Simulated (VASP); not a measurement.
Crystal: Al5Cu.

```
Al Cu
1.0
     2.84460    0.00000    0.00000
    -1.42230    2.46349    0.00000
     0.00000    0.00000   13.36569
Al Cu
5 1
Cartesian
  0.0000 0.0000 0.0000
  0.0000 1.6423 11.0287
  1.4223 0.8212 8.6983
  0.0000 1.6423 4.6674
  1.4223 0.8212 2.3370
  0.0000 0.0000 6.6828
```

Base run:

```yaml
Program: VASP 6.6.1
Functional: r2SCAN
Potentials_or_basis: VASP PAW PBE potentials, release 64 (Al, Cu)
Cutoff: 520 eV
k_mesh: 18 × 18 × 4
Occupations: gaussian, width 0.1 eV
Spin: no spin polarisation
```

Its results: band gap on the k mesh zero (bands 13 and 14 overlap by 4.35 eV); pressure -3.3 GPa; largest force 0.019 eV/Å.

Question: The run is repeated on the same cell with these changes: functional from r2SCAN to PBE; further incar settings from ALGO = Normal; EDIFF = 1e-06; NBANDS = 22 to ALGO = Fast; EDIFF = 1e-07; NBANDS = 22. What comes out?

Answer: Band gap on the k mesh zero (bands 13 and 14 overlap by 4.11 eV); pressure 0.1 GPa; largest force 0.021 eV/Å.

Caveats: the cell stands under tension (at least some runs); the PAW data sets were made with another functional, which shifts forces and pressure a little (at least some runs).

Wall-clock times with 6 atoms in the input: PBE single point, 5.6 min on one MPI rank of virtual AMD Turin; r2SCAN single point, 15 min on one MPI rank of Intel Xeon Platinum 8259CL (Skylake/Cascade Lake). Launch command: `mpirun -np 1 vasp_std > vasp.out`. This isn't a like-for-like benchmark. The hosts were shared, so the times are rough.
